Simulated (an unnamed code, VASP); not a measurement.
## SnSe in VASP and in the unnamed code

```
Sn Se
1.0
     0.00000    2.96932    2.96932
     2.96932    0.00000    2.96932
     2.96932    2.96932    0.00000
Sn Se
1 1
Direct
  0.00000 0.00000 0.00000
  0.50000 0.50000 0.50000
```

Alike in both runs: task single point; functional BHLYP; k mesh 4 × 4 × 4; occupations fermi-dirac, width 0.05 eV; no spin polarisation.

|  | VASP | unnamed code |
| --- | --- | --- |
| version | VASP 6.6.1 | unnamed code |
| potentials or method | VASP PAW PBE potentials, release 64 (Sn_d, Se) | unnamed-code PAW |
| plane-wave cutoff (eV) | 520 | 420 |
| valence electrons in the cell | 20 | 30 |

The unnamed code gave:

* gap on the k mesh at the Fermi level (eV): 1.23
* least direct gap on the mesh (eV): 1.23
* pressure (GPa): 6.0

Which values does VASP return?

gap on the k mesh at the Fermi level (eV): 1.45; least direct gap on the mesh (eV): 1.45; pressure (GPa): 3.1.

VASP's potentials were made for PBE, not for BHLYP. VASP's potentials hold 20 valence electrons a cell and the unnamed code's 30, so a difference there can come from the potentials and not from the codes.

The k mesh is coarse, so the values compare programs but aren't converged.

Time and hardware:

- unnamed code: 17 s of wall time on 2 threads of an Arm Neoverse V2, started by `dft run input.yaml --threads 2 --pin off --max-ram 5632MiB --backend cpu --events-out ev --progress --plain --runs-dir out`.

Each run was timed once on a host shared with other jobs, which can slow it. A time includes anything else that the run computed. The unnamed code was a development build. These times show the scale of the cost.
